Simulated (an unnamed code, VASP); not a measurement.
**One calculation of LaNbO, two programs**

INCAR

```
SYSTEM = LaNbO
  PREC = Accurate
  ENCUT = 600
  EDIFF = 1E-6
  ISMEAR = 0
  SIGMA = 0.1
  LREAL = .FALSE.
  LASPH = .TRUE.
  NELM = 60
  ALGO = Normal
  ISIF = 3
  LWAVE = .FALSE.
  LCHARG = .FALSE.
  GGA = PE
  IBRION = 2
  NSW = 100
  EDIFFG = -0.01
```

KPOINTS

```
regular mesh
0
G
  8 8 4
  0 0 0
```

The input POSCAR:

```
LaNbO
1.0
    3.6114563261      0.0000000000      0.0000000000
    0.0000000000      3.6114563261      0.0000000000
    0.0000000000      0.0000000000      8.3764138722
La Nb O
2 2 2
Direct
    0.5000000000      0.0000000000      0.8379421784
    0.0000000000      0.5000000000      0.1620578216
    0.0000000000      0.5000000000      0.5668554636
    0.5000000000      0.0000000000      0.4331445364
    0.0000000000      0.5000000000      0.8374688557
    0.5000000000      0.0000000000      0.1625311443
```

Input for the unnamed code:

```yaml
crystal:
  lattice:
    - [3.6114563261, 0.0, 0.0]
    - [0.0, 3.6114563261, 0.0]
    - [0.0, 0.0, 8.3764138722]
  atoms:
    - { symbol: La, position: [0.5, 0.0, 0.8379421784] }
    - { symbol: La, position: [0.0, 0.5, 0.1620578216] }
    - { symbol: Nb, position: [0.0, 0.5, 0.5668554636] }
    - { symbol: Nb, position: [0.5, 0.0, 0.4331445364] }
    - { symbol: O, position: [0.0, 0.5, 0.8374688557] }
    - { symbol: O, position: [0.5, 0.0, 0.1625311443] }
basis:
  ecutwfc: 420
kpoints:
  mp_grid: { grid: [8, 8, 4] }
hamiltonian:
  xc: pbe
scf:
  occupations: { method: gaussian, width: 0.1 }
output:
  forces: true
  stress: true
  eigenvalues: true
relax:
  adjacent_minimum: "off"
  f_tol: 0.01
  max_steps: 80
  cell: { stress_tol: 0.05 }
```

Alike in both runs: task relaxation of cell and atoms; functional PBE; k mesh 8 × 8 × 4; occupations gaussian, width 0.1 eV; no spin polarisation.

|  | VASP | unnamed code |
| --- | --- | --- |
| version | VASP 6.6.1 | unnamed code |
| potentials or method | VASP PAW PBE potentials, release 64 (La, Nb_sv, O) | scalar-relativistic, plane waves, PAW |
| plane-wave cutoff (eV) | 600 | 420 |
| valence electrons in the cell | 60 | 60 |

|  | VASP | unnamed code | unnamed code less VASP |
| --- | --- | --- | --- |
| gap on the k mesh at the Fermi level, each at its own relaxed structure (eV) | none | none | - |
| relaxed volume (Å³/atom) | 18.21 | 18.25 | +0.036 |
| relaxed length of the cell vector where the two differ most in proportion (Å) | 8.418 | 8.425 | +0.0075 |

A gap of «none» marks a metal or a gap that the smearing closes.

Neither program's run includes spin-orbit coupling.

How long it took:

- unnamed code: 120 s of wall time on 1 thread of an Arm Neoverse V1, started by `dft run input.yaml --threads 1 --pin off --max-ram 2560MiB --backend cpu --events-out ev --progress --plain --runs-dir out`.

Each time is that of a single run on a shared host, so it is rough. The unnamed code's time covers its whole relaxation, of 7 steps. The unnamed code was a development build. These times show the scale of the cost.
